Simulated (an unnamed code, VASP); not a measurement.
# SnO2: VASP beside the unnamed code

File POSCAR:

```
SnO2
1.0
    4.7602164773      0.0000000000      0.0892540589
    0.0000000000      4.7602164773      0.0000000000
    0.0600105956      0.0000000000      3.2005650988
Sn O
2 4
Direct
    0.0000000000      0.0000000000      0.0000000000
    0.5000000000      0.5000000000      0.5000000000
    0.3058934984      0.3058934984      0.0000000000
    0.1941065016      0.8058934984      0.5000000000
    0.6941065016      0.6941065016      0.0000000000
    0.8058934984      0.1941065016      0.5000000000
```

INCAR.step1

```
SYSTEM = SnO2
ALGO = Normal
EDIFF = 1E-4
ENCUT = 520
GGA = PE
ISMEAR = 0
LASPH = .True.
LCHARG = .False.
LREAL = .False.
LWAVE = .True.
NBANDS = 35
NELM = 100
PREC = Accurate
SIGMA = 0.05
```

INCAR.step2

```
SYSTEM = SnO2
ALGO = Normal
EDIFF = 1E-6
ENCUT = 520
ISIF = 2
ISMEAR = 0
ISTART = 1
LASPH = .True.
LCHARG = .True.
LELF = .True.
LMIXTAU = .True.
LREAL = .False.
LVHAR = .True.
LWAVE = .False.
METAGGA = R2SCAN
NBANDS = 35
NELM = 100
PREC = Accurate
SIGMA = 0.05
```

The input KPOINTS:

```
k-points
0
Gamma
  6 6 8
  0 0 0
```

Input for the unnamed code:

```yaml
crystal:
  lattice:
    - [4.7602164794, 0.0, 0.089254059]
    - [0.0, 4.7602164794, 0.0]
    - [0.0600105956, 0.0, 3.2005650981]
  atoms:
    - { symbol: Sn, position: [0.0, 0.0, 0.0] }
    - { symbol: Sn, position: [0.5, 0.5, 0.5] }
    - { symbol: O, position: [0.3058934983, 0.3058934983, 0.0] }
    - { symbol: O, position: [0.1941065017, 0.8058934983, 0.5] }
    - { symbol: O, position: [0.6941065017, 0.6941065017, 0.0] }
    - { symbol: O, position: [0.8058934983, 0.1941065017, 0.5] }
basis:
  ecutwfc: 500
kpoints:
  mp_grid: { grid: [6, 6, 8] }
hamiltonian:
  xc: r2scan
scf:
  occupations: { method: gaussian, width: 0.05 }
output:
  forces: true
  stress: true
  eigenvalues: true
  write_density: true
  write_potential: true
  elf: true
  volumetric_format: npy
```

Change from the starting cell: strain +0.0375 x Voigt [0, 0, 0, 0, 1, 0], atoms carried along.

Alike in both runs: task single point; functional r2SCAN; k mesh 6 × 6 × 8; occupations gaussian, width 0.05 eV; no spin polarisation.

|  | VASP | unnamed code |
| --- | --- | --- |
| version | VASP 6.6.1 | unnamed code |
| potentials or method | VASP PAW PBE potentials, release 64 (Sn_d, O) | scalar-relativistic, plane waves, PAW |
| plane-wave cutoff (eV) | 520 | 500 |
| valence electrons in the cell | 52 | 52 |

```csv
,VASP,unnamed code,unnamed code less VASP
gap on the k mesh at the Fermi level (eV),1.79,1.77,-0.025
least direct gap on the mesh (eV),1.79,1.77,-0.025
pressure (GPa),1.4,0.3,-1.10
"traceless stress, the component that is largest in VASP (GPa)",-4.54,-4.40,+0.141
rms of the force components (eV/Å),0.101,0.090,-0.0102
```

VASP's potentials were made for PBE, not for r2SCAN. Atom by atom the forces differ by 0.016 eV/Å (rms over components).

Time and hardware:

- unnamed code: 43 s of wall time on 1 thread of an Arm Neoverse V1, started by `dft run input.yaml --threads 1 --pin off --max-ram 2560MiB --backend cpu --events-out ev --progress --plain --runs-dir out`.

Each run was timed once on a host shared with other jobs, which can slow it. A time includes anything else that the run computed. The unnamed code was a development build. These times show the scale of the cost.
